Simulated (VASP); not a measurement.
# CdS (Fm-3m) in VASP: notebook, part 2 of 2

VASP 6.6.1.

### Step 3. Relaxation of cell and atoms, PBEsol+D3(BJ)

Contents of INCAR:

```
SYSTEM = CdS
ALGO     = Normal         ! electronic algorithm
EDIFF    = 1E-6           ! SCF threshold, eV
EDIFFG   = -0.01          ! ionic threshold
ENCUT    = 600            ! plane-wave cutoff, eV
GGA      = PS             ! functional
IBRION   = 2              ! ionic algorithm
ISIF     = 3              ! what is computed and relaxed
ISMEAR   = -1             ! smearing method
IVDW     = 12             ! dispersion correction
LASPH    = .True.         ! aspherical terms in the spheres
LCHARG   = .False.        ! write CHGCAR
LREAL    = .False.        ! projectors in reciprocal space
LWAVE    = .False.        ! write WAVECAR
NELM     = 100            ! most SCF steps
NSW      = 60             ! ionic steps
PREC     = Accurate       ! precision mode
SIGMA    = 0.05           ! smearing width, eV
```

Contents of KPOINTS:

```
k-points
0
Gamma
  8 8 8
  0 0 0
```

Contents of POSCAR:

```
CdS
1.0
    0.0000000000      2.7532440000      2.7532440000
    2.7532440000      0.0000000000      2.7532440000
    2.7532440000      2.7532440000      0.0000000000
Cd S
1 1
Direct
    0.0000000000      0.0000000000      0.0000000000
    0.5000000000      0.5000000000      0.5000000000
```

Potentials or basis: VASP PAW PBE potentials, release 64 (Cd, S).

Command:

```console
$ cat potpaw_PBE.64/Cd/POTCAR potpaw_PBE.64/S/POTCAR > POTCAR
$ mpirun -np 1 vasp_std > vasp.out
```

It took 30 s on 1 thread of Intel Xeon Platinum 8488C (Sapphire Rapids), shared host; peak memory 0.2 GiB.

Results (log left out):

```
Free energy                            : -7.3356 eV
Relaxed volume                         : 19.13 Å³/atom
Relaxed cell                           : a = 3.782 Å, b = 3.782 Å, c = 3.782 Å, α = 60.00°, β = 60.00°, γ = 60.00°
Space group after relaxing (to 0.05 Å) : Fm-3m (No. 225)
Energy gained by relaxing              : 38.4 meV/atom
Ionic steps                            : 3
Pressure after relaxing                : 0.0 GPa
Dispersion energy per atom             : -0.349 eV
```

The path:
```
step  energy change (eV)  largest force (eV/Å)  pressure (GPa)  volume (Å³)
   1              0.0000                0.0000           -6.49        41.74
   2             -0.0604                0.0000            3.83        36.84
   3             -0.0767                0.0000            0.00        38.26
```

Final structure:
```cif
data_structure
_symmetry_space_group_name_H-M 'P 1'
_symmetry_Int_Tables_number 1
_cell_length_a 3.7824
_cell_length_b 3.7824
_cell_length_c 3.7824
_cell_angle_alpha 60.000
_cell_angle_beta 60.000
_cell_angle_gamma 60.000
_cell_volume 38.26
loop_
_atom_site_label
_atom_site_type_symbol
_atom_site_fract_x
_atom_site_fract_y
_atom_site_fract_z
_atom_site_occupancy
Cd1 Cd 0.00000 0.00000 0.00000 1
S1 S 0.50000 0.50000 0.50000 1
```

Levels at points of the mesh, in eV from the Fermi level:
```tsv
k point	band 6	band 7	band 8	band 9	band 10	band 11	band 12	band 13
(0.00, 0.00, 0.00)	-7.90	-1.04	-1.04	-1.04	0.97	9.03	9.03	9.03
(0.50, 0.00, 0.00)	-7.64	-5.36	-0.13	-0.13	3.15	5.61	5.61	7.20
(0.50, 0.50, 0.00)	-6.73	-4.93	-2.60	-2.60	-0.02	5.67	10.05	11.53
```

Caveat: the PAW data sets were made with another functional, which shifts forces and pressure a little; pairwise dispersion overbinds metals, which lowers pressure and volume.

### Step 4. Relaxation of cell and atoms, PBEsol+D4

Contents of INCAR:

```
PREC = Accurate ; ENCUT = 600
EDIFF = 1E-6 ; ISMEAR = -1
SIGMA = 0.05 ; LREAL = F
LASPH = T ; NELM = 100
ALGO = Normal ; ISIF = 3
LWAVE = F ; LCHARG = F
GGA = PS ; IVDW = 13
IBRION = 2 ; NSW = 60
EDIFFG = -0.01
```

Contents of KPOINTS:

```
regular mesh
0
Gamma
  8 8 8
```

POSCAR is that of step 3.

Potentials or basis: VASP PAW PBE potentials, release 64 (Cd, S).

Command:

```console
$ cat potpaw_PBE.64/Cd/POTCAR potpaw_PBE.64/S/POTCAR > POTCAR
$ mpirun -np 1 vasp_std > vasp.out
```

OUTCAR:

```text
PREC = Accurate
   ENCUT = 600
   EDIFF = 1E-6
   ISMEAR = -1
   LREAL = F
   LASPH = T
   NELM = 100
   ISIF = 3
   GGA = PS
   IVDW = 13
   IBRION = 2
   NSW = 60
   EDIFFG = -0.01

 ion  position               nearest neighbor table
   1  0.000  0.000  0.000-   2 2.75   2 2.75   2 2.75   2 2.75   2 2.75   2 2.75
   2  0.500  0.500  0.500-   1 2.75   1 2.75   1 2.75   1 2.75   1 2.75   1 2.75

  LATTYP: Found a face centered cubic cell.
 ALAT       =     5.5064880000

  Lattice vectors:

 A1 = (   0.0000000000,   2.7532440000,   2.7532440000)
 A2 = (   2.7532440000,   0.0000000000,   2.7532440000)
 A3 = (   2.7532440000,   2.7532440000,   0.0000000000)

Analysis of symmetry for initial positions (statically):
=====================================================================
 Subroutine PRICEL returns:
 Original cell was already a primitive cell.

 Routine SETGRP: Setting up the symmetry group for a
 face centered cubic supercell.

[... 254 lines left out ...]
  energy without entropy =       -6.64210068  energy(sigma->0) =       -6.64304738

 E-fermi :   3.5130     XC(G=0): -10.8800

 val. band max:        3.4985620520   @ k =   0.5000   0.5000   0.0000
 cond. band min:       4.3174954018   @ k =   0.3750   0.3750   0.0000
 fundamental gap:      0.8189333499
 Fermi energy:         3.5130423296

 k-point     1 :       0.0000    0.0000    0.0000
  band No.  band energies     occupation
      1      -9.8592      2.00000
      2      -4.3566      2.00000
      3      -4.3566      2.00000
      4      -4.3535      2.00000
      5      -4.3535      2.00000
      6      -4.3535      2.00000
      7       2.4970      2.00000
      8       2.4970      2.00000
      9       2.4970      2.00000
     10       4.4215      0.00000
     11      12.5400      0.00000
     12      12.5400      0.00000
     13      12.5400      0.00000
[... 354 lines left out ...]
  band No.  band energies     occupation
      1      -8.6019      2.00000
      2      -4.6426      2.00000
      3      -4.5053      2.00000
      4      -4.4355      2.00000
      5      -4.0928      2.00000
      6      -3.9885      2.00000
      7      -1.4335      2.00000
      8       1.3548      2.00000
      9       2.3030      2.00000
     10       7.3747      0.00000
     11       8.3573      0.00000
     12      10.7640      0.00000
     13      11.5653      0.00000

 [... further k-points ...]

------------------------ aborting loop because EDIFF is reached ----------------------------------------

  DFT-D4 for vdW energy calculation

  Edisp (eV):   -0.46285
[... 25 lines left out ...]
  FREE ENERGIE OF THE ION-ELECTRON SYSTEM (eV)
  ---------------------------------------------------
  free  energy   TOTEN  =        -7.1068407102 eV

  energy  without entropy=       -7.1049473213  energy(sigma->0) =       -7.10589402

 reached required accuracy - stopping structural energy minimisation
```

OSZICAR:

```text
N       E                     dE             d eps       ncg     rms          rms(c)
DAV:   1     0.116863316487E+03    0.11686E+03   -0.10160E+04   770   0.145E+03
DAV:   2    -0.231401492954E+01   -0.11918E+03   -0.11246E+03   834   0.311E+02
DAV:   3    -0.712066643507E+01   -0.48067E+01   -0.47479E+01   929   0.640E+01
[... 26 lines left out ...]
DAV:   4    -0.664411718450E+01    0.17038E-02   -0.24237E-03   789   0.506E-01    0.239E-01
DAV:   5    -0.664399536789E+01    0.12182E-03   -0.33973E-04   889   0.303E-01    0.499E-02
DAV:   6    -0.664399300181E+01    0.23661E-05   -0.57892E-05   754   0.109E-01    0.267E-02
DAV:   7    -0.664399428967E+01   -0.12879E-05   -0.35392E-06   799   0.169E-02    0.159E-02
DAV:   8    -0.664399406993E+01    0.21974E-06   -0.70435E-07   377   0.875E-03
   3 F= -.71068407E+01 E0= -.71058940E+01  d E =-.565075E-01
```

Run time: 38 s. Hardware: 1 thread of Intel Xeon Platinum 8488C (Sapphire Rapids), shared host; peak memory 0.19 GiB.

Results:

```
Free energy                            : -7.1068 eV
Relaxed volume                         : 19.36 Å³/atom
Relaxed cell                           : a = 3.798 Å, b = 3.798 Å, c = 3.798 Å, α = 60.00°, β = 60.00°, γ = 60.00°
Space group after relaxing (to 0.05 Å) : Fm-3m (No. 225)
Energy gained by relaxing              : 28.3 meV/atom
Ionic steps                            : 3
Pressure after relaxing                : 0.0 GPa
Dispersion energy per atom             : -0.231 eV
```

Step by step:
| step | energy change (eV) | largest force (eV/Å) | pressure (GPa) | volume (Å³) |
| --- | --- | --- | --- | --- |
| 1 | 0.0000 | 0.0000 | -5.58 | 41.74 |
| 2 | -0.0451 | 0.0000 | 3.11 | 37.50 |
| 3 | -0.0565 | 0.0000 | 0.00 | 38.73 |

Final structure:
```
Cd S
1.0
     0.00000    2.68531    2.68531
     2.68531    0.00000    2.68531
     2.68531    2.68531    0.00000
Cd S
1 1
Direct
  0.00000 0.00000 0.00000
  0.50000 0.50000 0.50000
```

Levels at points of the mesh, in eV from the Fermi level:
```tsv
k point	band 7	band 8	band 9	band 10	band 11	band 12
(0.00, 0.00, 0.00)	-1.02	-1.02	-1.02	0.91	9.03	9.03
(0.50, 0.00, 0.00)	-5.31	-0.13	-0.13	3.17	5.62	5.62
(0.50, 0.50, 0.00)	-4.85	-2.55	-2.55	-0.01	5.68	9.97
```

Caveat: the PAW data sets were made with another functional, which shifts forces and pressure a little; pairwise dispersion overbinds metals, which lowers pressure and volume.

### Step 5. Relaxation of cell and atoms, RPBE+D3(BJ)

Contents of INCAR:

```
SYSTEM = CdS
PREC = Accurate ; ENCUT = 600
EDIFF = 1E-7 ; ISMEAR = -1
SIGMA = 0.05 ; LREAL = .False.
LASPH = .True. ; NELM = 80
ALGO = Normal ; ISIF = 3
LWAVE = .False. ; LCHARG = .False.
GGA = RP ; IVDW = 12
IBRION = 2 ; NSW = 60
EDIFFG = -0.01
```

Contents of KPOINTS:

```
Automatic mesh
0
Gamma
  8 8 8
  0 0 0
```

POSCAR is that of step 4.

Command:

```console
$ cat potpaw_PBE.64/Cd/POTCAR potpaw_PBE.64/S/POTCAR > POTCAR
$ mpirun -np 1 vasp_std > vasp.out
```

It took 59 s on 1 thread of Intel Xeon Platinum 8488C (Sapphire Rapids), shared host; peak memory 0.21 GiB.

The run converged. Its results:

| Property | Result |
| --- | --- |
| Free energy | -8.3994 eV |
| Relaxed volume | 17.59 Å³/atom |
| Relaxed cell | a = 3.678 Å, b = 3.678 Å, c = 3.678 Å, α = 60.00°, β = 60.00°, γ = 60.00° |
| Space group after relaxing (to 0.05 Å) | Fm-3m (No. 225) |
| Energy gained by relaxing | 158.4 meV/atom |
| Ionic steps | 6 |
| Pressure after relaxing | 0.0 GPa |
| Band gap on the k mesh | 0.30 eV, indirect (least direct gap 2.91 eV) |
| Dispersion energy per atom | -1.835 eV |

The path:
```tsv
step	energy change (eV)	largest force (eV/Å)	pressure (GPa)	volume (Å³)
1	0.0000	0.0000	-13.15	41.74
2	-0.2116	0.0000	12.38	32.22
3	-0.3169	0.0000	-0.11	35.22
4	-0.3168	0.0000	0.30	35.10
5	-0.3168	0.0000	-0.22	35.25
6	-0.3169	0.0000	0.01	35.18
```

Final structure:
```cif
data_structure
_symmetry_space_group_name_H-M 'P 1'
_symmetry_Int_Tables_number 1
_cell_length_a 3.6780
_cell_length_b 3.6780
_cell_length_c 3.6780
_cell_angle_alpha 60.000
_cell_angle_beta 60.000
_cell_angle_gamma 60.000
_cell_volume 35.18
loop_
_atom_site_label
_atom_site_type_symbol
_atom_site_fract_x
_atom_site_fract_y
_atom_site_fract_z
_atom_site_occupancy
Cd1 Cd 0.00000 0.00000 0.00000 1
S1 S 0.50000 0.50000 0.50000 1
```

Levels at points of the mesh, in eV from the valence-band top:
```
           k point  band 5  band 6  band 7  band 8  band 9  band 10  band 11  band 12  band 13
(0.00, 0.00, 0.00)   -8.05   -8.05   -1.12   -1.12   -1.12     1.79     9.22     9.22     9.22
(0.50, 0.00, 0.00)   -7.74   -7.74   -5.54    0.00    0.00     3.41     5.80     5.80     8.28
(0.50, 0.50, 0.00)   -7.64   -6.61   -5.34   -2.82   -2.82     0.30     5.81    11.00    12.57
```

Caveat: the volume moved by over 15 % at a fixed basis, so the end points are rough; the PAW data sets were made with another functional, which shifts forces and pressure a little. A k mesh can miss the band edges.

### Step 6. The runs side by side

| level | gap on the mesh (eV) | pressure (GPa) | relaxed volume (Å³/atom) |
| --- | --- | --- | --- |
| PBE+D4 | 0.25 | 0.0 | 20.06 |
| PBEsol+D3(BJ) | - | 0.0 | 19.13 |
| PBEsol+D4 | - | 0.0 | 19.36 |
| RPBE+D3(BJ) | 0.30 | 0.0 | 17.59 |

Alike in all rows: task relaxation of cell and atoms; potentials or basis VASP PAW PBE potentials, release 64 (Cd, S); no spin polarisation; cell relaxed; k mesh 8 × 8 × 8; cutoff (eV) 600; smearing fermi-dirac 0.05 eV.

Caveats: the PAW data sets were made with another functional, which shifts forces and pressure a little (some runs); pairwise dispersion overbinds metals, which lowers pressure and volume (some runs); the volume moved by over 15 % at a fixed basis, so the end points are rough (some runs).

Absolute energies hang on the potentials; compare differences alone.
